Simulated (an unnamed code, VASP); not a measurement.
## Tl in VASP and in the unnamed code

```xyz
1
Lattice="-1.9138 1.9138 1.9138 1.9138 -1.9138 1.9138 1.9138 1.9138 -1.9138" Properties=species:S:1:pos:R:3 pbc="T T T"
Tl    0.0000    0.0000    0.0000
```

Alike in both runs: task relaxation of cell and atoms; functional LDA; k mesh 12 × 12 × 12; occupations fermi-dirac, width 0.1 eV; no spin polarisation.

```csv
,VASP,unnamed code
version,VASP 6.6.1,unnamed code
potentials or method,"VASP PAW LDA potentials, release 64 (Tl_d), cutoff 600 eV","plane waves (420 eV) with PAW, scalar-relativistic"
valence electrons in the cell,13,13
```

The unnamed code gave:

| Item | Value |
| --- | --- |
| relaxed volume (Å³/atom) | 27.27 |
| relaxed cell length with the largest relative difference (Å) | 3.284 |

**Question.** What did VASP give for the same quantities?

**Answer.** Relaxed volume (Å³/atom): 27.36; relaxed cell length with the largest relative difference (Å): 3.288.

LDA's correlation is that of Perdew and Zunger in VASP and of Perdew and Wang (1992) in the unnamed code.

Spin-orbit coupling is off throughout.

Time and hardware:

- unnamed code: 1.3 s of wall time on 2 threads of an Intel Xeon 6975P-C (Granite Rapids).

Each time is that of a single run on a shared host, so it is rough. The unnamed code's time covers its whole relaxation, of 4 steps. The unnamed code was a development build. These times show the scale of the cost.
